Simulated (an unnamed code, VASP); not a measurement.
# One calculation of CsH, two programs

File POSCAR:

```
CsH
1.0
    3.8130897866      0.0000000000      0.0000000000
    0.0000000000      3.8130897866      0.0000000000
    0.0000000000      0.0000000000      3.8130897866
Cs H
1 1
Direct
    0.0000000000      0.0000000000      0.0000000000
    0.5000000000      0.5000000000      0.5000000000
```

The input INCAR.step1:

```
PREC = Accurate ; ENCUT = 520
EDIFF = 1E-5 ; ISMEAR = 0
SIGMA = 0.5 ; LREAL = False
LASPH = True ; NELM = 100
ALGO = Normal ; ISIF = 2
LWAVE = True ; LCHARG = False
GGA = PE ; NBANDS = 12
```

The input INCAR.step2:

```
PREC = Accurate ; ENCUT = 520
EDIFF = 1E-6 ; ISMEAR = 0
SIGMA = 0.5 ; LREAL = False
LASPH = True ; NELM = 100
ALGO = Normal ; ISIF = 2
LWAVE = False ; LCHARG = False
GGA = PE ; LHFCALC = True
HFSCREEN = 0.2079 ; PRECFOCK = Normal
ISTART = 1 ; NBANDS = 12
```

KPOINTS

```
Automatic mesh
0
Gamma
  4 4 4
```

Input for the unnamed code:

```yaml
crystal:
  lattice:
    - [3.8130897866, 0.0, 0.0]
    - [0.0, 3.8130897866, 0.0]
    - [0.0, 0.0, 3.8130897866]
  atoms:
    - { symbol: Cs, position: [0.0, 0.0, 0.0] }
    - { symbol: H, position: [0.5, 0.5, 0.5] }
kpoints:
  mp_grid: { grid: [4, 4, 4] }
hamiltonian:
  xc: hse06
scf:
  occupations: { method: gaussian, width: 0.5 }
  n_extra_bands: 4
output:
  forces: true
  stress: true
  eigenvalues: true
```

Alike in both runs: task single point; functional HSE06; k mesh 4 × 4 × 4; occupations gaussian, width 0.5 eV; no spin polarisation.

```csv
,VASP,unnamed code
version,VASP 6.6.1,unnamed code
potentials or method,"VASP PAW PBE potentials, release 64 (Cs_sv, H)",plane waves
plane-wave cutoff (eV),520,420
valence electrons in the cell,10,10
```

```tsv
	VASP	unnamed code	unnamed code less VASP
pressure (GPa)	0.2	0.2	+0.02
```

With one functional, cell and mesh, what is left measures potentials, basis and numerics. The unnamed code's warnings: stress exchange threshold loose, stress scf threshold loose.

Neither program's run includes spin-orbit coupling.

How long it took:

- unnamed code: 9.8 s of wall time on 4 threads of an Arm Neoverse N1, started by `dft run input.yaml --threads 4 --pin off --max-ram 3686MiB --backend cpu --events-out ev --progress --plain --runs-dir out`.

Each run was timed once on a shared host, so it is rough. A time includes anything else that the run computed. The unnamed code was a development build. These times show the scale of the cost.
